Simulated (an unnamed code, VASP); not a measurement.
## Bi in VASP and in the unnamed code

Contents of POSCAR:

```
Bi
1.0
    0.0000000000      3.7575834254      3.7575834254
    3.7575834254      0.0000000000      3.7575834254
    3.7575834254      3.7575834254      0.0000000000
Bi
2
Direct
    0.1250000000      0.1250000000      0.1250000000
    0.8750000000      0.8750000000      0.8750000000
```

Contents of INCAR.step1:

```
PREC = Accurate ; ENCUT = 550
ISMEAR = -1 ; SIGMA = 0.1
LREAL = False ; LASPH = True
NELM = 120 ; NBANDS = 22
GGA = PE ; ALGO = Normal
EDIFF = 1E-5 ; LWAVE = True
LCHARG = False ; GGA_COMPAT = False
```

The input INCAR.step2:

```
PREC = Accurate ; ENCUT = 550
EDIFF = 1E-6 ; ISMEAR = -1
SIGMA = 0.1 ; LREAL = False
LASPH = True ; NELM = 120
ALGO = Normal ; ISIF = 2
LWAVE = False ; LCHARG = False
METAGGA = R2SCAN ; LMIXTAU = True
NBANDS = 22 ; ISTART = 1
GGA_COMPAT = False
```

File KPOINTS:

```
regular mesh
0
Gamma
  9 9 9
```

Input for the unnamed code:

```yaml
crystal:
  lattice:
    - [0.0, 3.7575834254, 3.7575834254]
    - [3.7575834254, 0.0, 3.7575834254]
    - [3.7575834254, 3.7575834254, 0.0]
  atoms:
    - { symbol: Bi, position: [0.125, 0.125, 0.125] }
    - { symbol: Bi, position: [0.875, 0.875, 0.875] }
hamiltonian:
  xc: r2scan
  pseudopotentials:
    kind: paw
    paw:
      Bi: "pseudopotentials/Bi.paw"
basis:
  ecutwfc: 500
  fft_grid_basis: typed
kpoints:
  mp_grid: { grid: [9, 9, 9], shift: [0, 0, 0] }
magnetization:
  spin_polarized: false
scf:
  occupations: { method: fermi_dirac, width: 0.1 }
  lower_state_search: "off"
output:
  stress: true
```

Alike in both runs: task single point; functional r2SCAN; k mesh 9 × 9 × 9; occupations fermi-dirac, width 0.1 eV; no spin polarisation.

|  | VASP | unnamed code |
| --- | --- | --- |
| version | VASP 6.6.1 | unnamed code |
| potentials or method | VASP PAW PBE potentials, release 64 (Bi_d) | plane waves (500 eV) with PAW, scalar-relativistic |
| plane-wave cutoff (eV) | 550 | 500 |
| valence electrons in the cell | 30 | 30 |

```csv
,VASP,unnamed code,unnamed code less VASP
pressure (GPa),-2.9,-2.8,+0.04
```

VASP's potentials were made for PBE, not for r2SCAN.

Neither program's run includes spin-orbit coupling.

How long it took:

- unnamed code: 13 s of wall time on 1 thread of an Intel Xeon Platinum 8259CL (Skylake/Cascade Lake), started by `dft run input.yaml --threads 1 --pin off --max-ram 3584MiB --backend cpu --events-out ev --progress --plain --runs-dir out`.

Each run was timed once on a shared host, so it is rough. A run may also have computed things that aren't shown. The unnamed code was a development build. These times show the scale of the cost.
